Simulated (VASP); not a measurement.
Wanted: the native input for a VASP 6.6.1 run.

| Quantity | Value |
| --- | --- |
| Task | single point |
| Functional | PBE |
| Potentials or basis | VASP PAW PBE potentials, release 64 (Mg, Ti_sv, N) |
| Cutoff | 600 eV |
| k mesh | 3 × 3 × 3 |
| Occupations | gaussian, width 0.15 eV |
| Spin | collinear spin |
| Starting moments | [0.0, 0.0, 0.0, 1.0, 0.0, 0.0, 0.0] μB |
| Dipole correction | no |
| Further INCAR settings | ALGO = Normal; EDIFF = 1e-06; NBANDS = 30 |

The structure of Mg3TiN3 lies in POSCAR:

```
Mg3TiN3
1.0
    4.0239778509     -3.1555296245      0.0000000000
    4.0239778509      3.1555296245      0.0000000000
    0.0000000000      0.0000000000      3.5839194957
Mg Ti N
3 1 3
Direct
    0.0000000000      0.5000000000      0.0000000000
    0.5000000000      0.0000000000      0.0000000000
    0.5000000000      0.5000000000      0.0000000000
    0.0000000000      0.0000000000      0.5000000000
    0.7130120380      0.7130120380      0.5000000000
    0.2869879620      0.2869879620      0.5000000000
    0.0000000000      0.0000000000      0.0000000000
```

The cell was generated, and may not be a known phase.

These files were run (other wordings do the same):

INCAR

```
ALGO     = Normal         # electronic algorithm
EDIFF    = 1E-6           # SCF threshold, eV
ENCUT    = 600            # plane-wave cutoff, eV
GGA      = PE             # functional
GGA_COMPAT= False        
ISIF     = 2              # what is computed and relaxed
ISMEAR   = 0              # smearing method
ISPIN    = 2              # spin polarisation
LASPH    = True           # aspherical terms in the spheres
LCHARG   = False          # write CHGCAR
LMAXMIX  = 4              # l up to which the mixer works
LORBIT   = 11             # projections on sites
LREAL    = False          # projectors in reciprocal space
LWAVE    = False          # write WAVECAR
MAGMOM   = 0 0 0 1 0 0 0  # initial moments
NBANDS   = 30             # bands
NELM     = 200            # most SCF steps
PREC     = Accurate       # precision mode
SIGMA    = 0.15           # smearing width, eV
```

KPOINTS

```
k-points
0
Gamma
  3 3 3
```

Potentials or basis: VASP PAW PBE potentials, release 64 (Mg, Ti_sv, N).

The run is started by

```console
$ cat potpaw_PBE.64/Mg/POTCAR potpaw_PBE.64/Ti_sv/POTCAR potpaw_PBE.64/N/POTCAR > POTCAR
$ mpirun -np 1 vasp_std > vasp.out
```

Results of the run:

```
Pressure                                              : -0.1 GPa
Net moment                                            : 0.00 μB per cell
Valence electrons inside the program's atomic spheres : Mg 0.34, 0.36 (each value once); Ti 10.50; N 3.54, 3.79 (each value once)
```

Caveat: the k points lie up to 0.58 Å⁻¹ apart.

Run time: 74 s on 1 thread of AMD EPYC 9R45 96-Core Processor (Zen 5), on a shared host, peak memory 0.25 GiB.
